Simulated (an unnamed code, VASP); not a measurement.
**One calculation of Ir, two programs**

```
Ir
1.0
     0.00000    1.91502    1.91502
     1.91502    0.00000    1.91502
     1.91502    1.91502    0.00000
Ir
1
Direct
  0.00000 0.00000 0.00000
```

Alike in both runs: task single point; functional PBEsol; k mesh 6 × 6 × 6; occupations gaussian, width 0.1 eV; no spin polarisation.

|  | VASP | unnamed code |
| --- | --- | --- |
| version | VASP 6.6.1 | unnamed code |
| potentials or method | VASP PAW PBE potentials, release 64 (Ir_sv_GW) | scalar-relativistic, plane waves, PAW |
| plane-wave cutoff (eV) | 560 | 420 |
| valence electrons in the cell | 17 | 17 |

```tsv
	VASP	unnamed code	unnamed code less VASP
gap on the k mesh at the Fermi level (eV)	none	none	-
pressure (GPa)	-0.9	0.9	+1.78
```

VASP's potentials were made for PBE, not for PBEsol, and the unnamed code warns of the same on its side. A gap of «none» marks a metal or a gap that the smearing closes.

The k mesh is coarse, so the values compare programs but aren't converged. Neither program's run includes spin-orbit coupling.

Cost of the runs:

- unnamed code: 0.38 s of wall time on 2 threads of an Intel Xeon at 2.3 GHz, started by `dft run input.yaml --threads 2 --pin off --max-ram 6144MiB --backend cpu --events-out ev --progress --plain --runs-dir out`.

Each time is that of a single run on a host shared with other jobs, which can slow it. A run may also have computed things that aren't shown. The unnamed code was a development build. These times show the scale of the cost.
